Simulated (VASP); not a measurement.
Runs of VASP 6.6.1 on TiO2. The structure is monoclinic, space group C2/c (No. 15). The conventional cell has a = 5.412 Å, b = 5.413 Å, c = 5.472 Å, α = 90.00°, β = 118.77°, γ = 90.00°. Within 2.6 Å of Ti (site symmetry 2) lie 6 O at 1.93 to 2.00 Å. Within 2.6 Å of O (site symmetry 1) lie 3 Ti at 1.93 to 2.00 Å and 2 O at 2.50 Å. 

```csv
k mesh,gap on the mesh (eV),pressure (GPa),largest force (eV/Å)
2 × 2 × 2,1.98,-8.0,0.39
3 × 3 × 2,(a),-7.2,0.15
4 × 4 × 3,2.01,-7.1,0.21
6 × 6 × 4,2.01,-7.1,0.22
```

Alike in all rows: task single point; level PBEsol; potentials or basis VASP PAW PBE potentials, release 64 (Ti_sv, O); no spin polarisation; cell as given; cutoff (eV) 600; smearing gaussian 0.01 eV.

Q: Fill in the values left out.

A: (a) 2.08.

Caveats: some runs use coarse meshes; the PAW data sets were made with another functional, which shifts forces and pressure a little; the cell stands under tension (at least some runs).

A k mesh can miss the band edges.

Run times: 4 timed runs behind this (PBEsol single point; inputs of 6 atoms) took 21 s to 2.2 min of wall time each, on one MPI rank of Intel Xeon Platinum 8488C (Sapphire Rapids). Launch command: `mpirun -np 1 vasp_std > vasp.out`. The hosts were shared with other jobs, which can slow a run.
